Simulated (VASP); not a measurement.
# Ga3AsN2 (P3m1) in VASP: notebook, part 2 of 2

VASP 6.6.1.

## (5) Single point, PBE

This run uses another cell than the first one, of 15.27 Å³/atom.

INCAR reads:

```
SYSTEM = Ga3AsN2
PREC = Accurate
ENCUT = 520
EDIFF = 1E-7
ISMEAR = 0
SIGMA = 0.1
LREAL = .False.
LASPH = .True.
NELM = 60
ALGO = Normal
ISIF = 2
LWAVE = .False.
LCHARG = .False.
GGA = PE
NBANDS = 36
```

KPOINTS reads:

```
Automatic mesh
0
Gamma
  12 12 4
  0 0 0
```

POSCAR reads:

```
Ga3AsN2
1.0
    3.4678193122      0.0000000000      0.0000000000
   -1.7339096561      3.0032196201      0.0000000000
    0.0000000000      0.0000000000      8.7953592426
Ga As N
3 1 2
Direct
    0.0000000000      0.0000000000      0.9973082056
    0.6666666667      0.3333333333      0.7080633668
    0.3333333333      0.6666666667      0.2855121433
    0.6666666667      0.3333333333      0.4240860915
    0.0000000000      0.0000000000      0.7720929712
    0.3333333333      0.6666666667      0.0629372218
```

Started as:

```bash
> cat potpaw_PBE.64/Ga_d/POTCAR potpaw_PBE.64/As/POTCAR potpaw_PBE.64/N/POTCAR > POTCAR
> mpirun -np 1 vasp_std > vasp.out
```

Wall time 10 min (1 thread of Intel Xeon 8259CL, shared host); peak memory 0.36 GiB.

It converged, with:

* Free energy: -30.7239 eV
* Pressure: 0.3 GPa
* Largest force: 0.014 eV/Å
* Band gap on the k mesh: zero (bands 27 and 28 overlap by 0.34 eV)

Forces on the atoms (eV/Å):
```
Ga   0.000  0.000 -0.004
Ga   0.000  0.000 -0.002
Ga   0.000  0.000 -0.014
As   0.000  0.000  0.012
N    0.000  0.000 -0.001
N    0.000  0.000  0.009
```

Levels at points of the mesh, in eV from the Fermi level:
```tsv
k point	band 24	band 25	band 26	band 27	band 28	band 29	band 30	band 31
(0.00, 0.00, 0.00)	-2.93	-2.33	-1.90	0.31	0.69	0.69	3.36	4.58
(0.50, 0.00, 0.00)	-4.33	-3.80	-3.79	-1.40	0.29	1.73	2.03	2.55
(0.00, 0.00, 0.50)	-2.92	-2.92	-0.36	-0.08	0.67	0.67	2.92	4.66
(0.50, 0.00, 0.50)	-4.68	-3.86	-2.86	-1.34	0.52	1.24	1.77	2.69
```

Caveat: semilocal functionals underestimate gaps, and a narrow one can read as zero.

## (6) Relaxation of cell and atoms, PBE

INCAR reads:

```
ALGO = Normal ; EDIFF = 1E-7
EDIFFG = -0.01 ; ENCUT = 600
GGA = PE ; IBRION = 2
ISIF = 3 ; ISMEAR = 0
LASPH = T ; LCHARG = F
LREAL = F ; LWAVE = F
NELM = 100 ; NSW = 100
PREC = Accurate ; SIGMA = 0.1
```

KPOINTS reads:

```
k-points
0
Gamma
  12 12 4
```

POSCAR reads:

```
Ga3AsN2
1.0
    3.4614926513      0.0000000000      0.0000000000
   -1.7307463257      2.9977405711      0.0000000000
    0.0000000000      0.0000000000      8.8457604300
Ga As N
3 1 2
Direct
    0.0000000000      0.0000000000      0.9971260234
    0.6666666667      0.3333333333      0.7093994884
    0.3333333333      0.6666666667      0.2838078962
    0.6666666667      0.3333333333      0.4245735880
    0.0000000000      0.0000000000      0.7723662093
    0.3333333333      0.6666666667      0.0627267948
```

Potentials or basis: VASP PAW PBE potentials, release 64 (Ga_d, As, N).

Started as:

```bash
> cat potpaw_PBE.64/Ga_d/POTCAR potpaw_PBE.64/As/POTCAR potpaw_PBE.64/N/POTCAR > POTCAR
> mpirun -np 1 vasp_std > vasp.out
```

OUTCAR:

```text
EDIFF = 1E-7
   EDIFFG = -0.01
   ENCUT = 600
   GGA = PE
   IBRION = 2
   ISIF = 3
   ISMEAR = 0
   LASPH = T
   LREAL = F
   NELM = 100
   NSW = 100
   PREC = Accurate

 ion  position               nearest neighbor table
   1  0.000  0.000  0.997-   5 1.99   6 2.08   6 2.08   6 2.08
   2  0.667  0.333  0.709-   5 2.07   5 2.07   5 2.07   4 2.52
   3  0.333  0.667  0.284-   6 1.96   4 2.35   4 2.35   4 2.35
   4  0.667  0.333  0.425-   3 2.35   3 2.35   3 2.35   2 2.52
   5  0.000  0.000  0.772-   1 1.99   2 2.07   2 2.07   2 2.07
   6  0.333  0.667  0.063-   3 1.96   1 2.08   1 2.08   1 2.08

  LATTYP: Found a hexagonal cell.
 ALAT       =     3.4614926513
 C/A-ratio  =     2.5554757213

  Lattice vectors:

 A1 = (   3.4614926513,   0.0000000000,   0.0000000000)
 A2 = (  -1.7307463257,   2.9977405711,   0.0000000000)
 A3 = (   0.0000000000,   0.0000000000,   8.8457604300)

Analysis of symmetry for initial positions (statically):
=====================================================================
 Subroutine PRICEL returns:
 Original cell was already a primitive cell.

 Routine SETGRP: Setting up the symmetry group for a
 hexagonal supercell.

 Subroutine GETGRP returns: Found  6 space group operations
 (whereof  6 operations were pure point group operations)
 out of a pool of 24 trial point group operations.

The static configuration has the point symmetry C_3v.
[... 175 lines left out ...]
  Direction    XX          YY          ZZ          XY          YZ          ZX
  --------------------------------------------------------------------------------------
  -------------------------------------------------------------------------------------
  Total        0.0982511      0.0982511     -0.3774662     -0.0000000      0.0000000     -0.0000000
  in kB        1.7149650      1.7149650     -6.5886433     -0.0000000      0.0000000     -0.0000000
  external PRESSURE =      -1.0529044 kB  Pullay stress =       0.0000000 kB
[... 267 lines left out ...]
--------------------------------------- Ionic step        8  -------------------------------------------

 number of electron      54.0000002 magnetization

 Free energy of the ion-electron system (eV)
  ---------------------------------------------------
  ext. energy  EPLUGINS =         0.00000000
  ---------------------------------------------------
  free energy    TOTEN  =       -30.72710159 eV

  energy without entropy =      -30.72165123  energy(sigma->0) =      -30.72437641

 E-fermi :   6.1215     XC(G=0): -10.6941

 val. band max:        6.1119311078   @ k =   0.0000   0.1667   0.2500
 cond. band min:       6.1465107895   @ k =   0.0833   0.0000   0.5000
 fundamental gap:      0.0345796817
 Fermi energy:         6.1214704352

 k-point     1 :       0.0000    0.0000    0.0000
  band No.  band energies     occupation
      1     -10.9631      2.00000
      2     -10.7653      2.00000
      3      -9.8358      2.00000
      4      -9.8358      2.00000
      5      -9.8276      2.00000
      6      -9.7398      2.00000
[... 829 lines left out ...]
     31      10.0436      0.00000
     32      10.8734      0.00000

 [... further k-points ...]
[... 5 lines left out ...]
  --------------------------------------------------------------------------------------
  -------------------------------------------------------------------------------------
  Total        0.0097741      0.0097741      0.0088932     -0.0000000      0.0000000     -0.0000000
  in kB        0.1706935      0.1706935      0.1553091     -0.0000000      0.0000000     -0.0000000
  external PRESSURE =       0.1655653 kB  Pullay stress =       0.0000000 kB
[... 21 lines left out ...]
  FREE ENERGIE OF THE ION-ELECTRON SYSTEM (eV)
  ---------------------------------------------------
  free  energy   TOTEN  =       -30.7271015908 eV

  energy  without entropy=      -30.7216512302  energy(sigma->0) =      -30.72437641

 reached required accuracy - stopping structural energy minimisation
```

Wall time 38 min (1 thread of Intel Xeon 8259CL, shared host); peak memory 0.4 GiB.

What came out:

- Free energy: -30.7271 eV
- Relaxed volume: 15.29 Å³/atom
- Relaxed cell: a = 3.469 Å, b = 3.469 Å, c = 8.801 Å, α = 90.00°, β = 90.00°, γ = 120.00°
- Space group after relaxing (to 0.1 Å): P3m1 (No. 156)
- Energy gained by relaxing: 0.5 meV/atom
- Ionic steps: 8
- Pressure after relaxing: 0.0 GPa
- Largest force after relaxing: 0.006 eV/Å
- Band gap on the k mesh: zero (bands 27 and 28 overlap by 0.33 eV)

Forces in eV/Å, atoms in the order of the input:
```
Ga   0.000  0.000 -0.004
Ga   0.000  0.000 -0.004
Ga   0.000  0.000 -0.001
As   0.000  0.000  0.006
N    0.000  0.000 -0.002
N    0.000  0.000  0.005
```

The path:
| step | energy change (eV) | largest force (eV/Å) | pressure (GPa) | volume (Å³) |
| --- | --- | --- | --- | --- |
| 1 | 0.0000 | 0.1549 | -0.11 | 91.79 |
| 2 | -0.0020 | 0.0570 | 0.12 | 91.66 |
| 3 | -0.0021 | 0.0764 | 0.19 | 91.62 |
| 4 | -0.0027 | 0.0368 | -0.09 | 91.83 |
| 5 | -0.0027 | 0.0335 | -0.12 | 91.85 |
| 6 | -0.0028 | 0.0127 | 0.02 | 91.74 |
| 7 | -0.0028 | 0.0120 | 0.01 | 91.74 |
| 8 | -0.0029 | 0.0063 | 0.02 | 91.74 |

Final structure:
```
CELL_PARAMETERS angstrom
3.46941 0.00000 0.00000
-1.73471 3.00460 0.00000
0.00000 0.00000 8.80093
ATOMIC_POSITIONS crystal
Ga 0.00000 0.00000 0.99729
Ga 0.66667 0.33333 0.70812
Ga 0.33333 0.66667 0.28541
As 0.66667 0.33333 0.42405
N 0.00000 0.00000 0.77215
N 0.33333 0.66667 0.06297
```

Caveat: semilocal functionals underestimate gaps, and a narrow one can read as zero.

## (7) Summary

```csv
task,cell,k mesh,cutoff (eV),gap on the mesh (eV),pressure (GPa),relaxed volume (Å³/atom),largest force (eV/Å)
single point,"a = 3.461, b = 3.461, c = 8.846 Å, angles 90.0, 90.0, 120.0°, 6 atoms, atomic positions A",6 × 6 × 2,520,none,0.1,-,0.02
single point,"a = 3.613, b = 3.613, c = 8.851 Å, angles 90.0, 90.0, 120.0°, 6 atoms, atomic positions B",6 × 6 × 2,520,none,-2.1,-,4.65
relaxation of cell and atoms,"relaxed from a = 3.613, b = 3.613, c = 8.851 Å, angles 90.0, 90.0, 120.0°, 6 atoms, atomic positions B",6 × 6 × 2,600,none,0.1,15.30,0.03
single point,"a = 3.468, b = 3.468, c = 8.795 Å, angles 90.0, 90.0, 120.0°, 6 atoms, atomic positions C",12 × 12 × 4,520,none,0.3,-,0.01
relaxation of cell and atoms,"relaxed from a = 3.461, b = 3.461, c = 8.846 Å, angles 90.0, 90.0, 120.0°, 6 atoms, atomic positions A",12 × 12 × 4,600,none,0.0,15.29,0.01
```

Alike in all rows: level PBE; potentials or basis VASP PAW PBE potentials, release 64 (Ga_d, As, N); no spin polarisation; smearing gaussian 0.1 eV.

Caveats: semilocal functionals underestimate gaps, and a narrow one can read as zero; forces of over 1 eV/Å act on the atoms, so gaps and moduli don't describe the material at rest (at least some runs).

Absolute energies hang on the potentials; compare differences alone.

The gap in the log of VASP goes by the Fermi energy; the results here count the filled bands.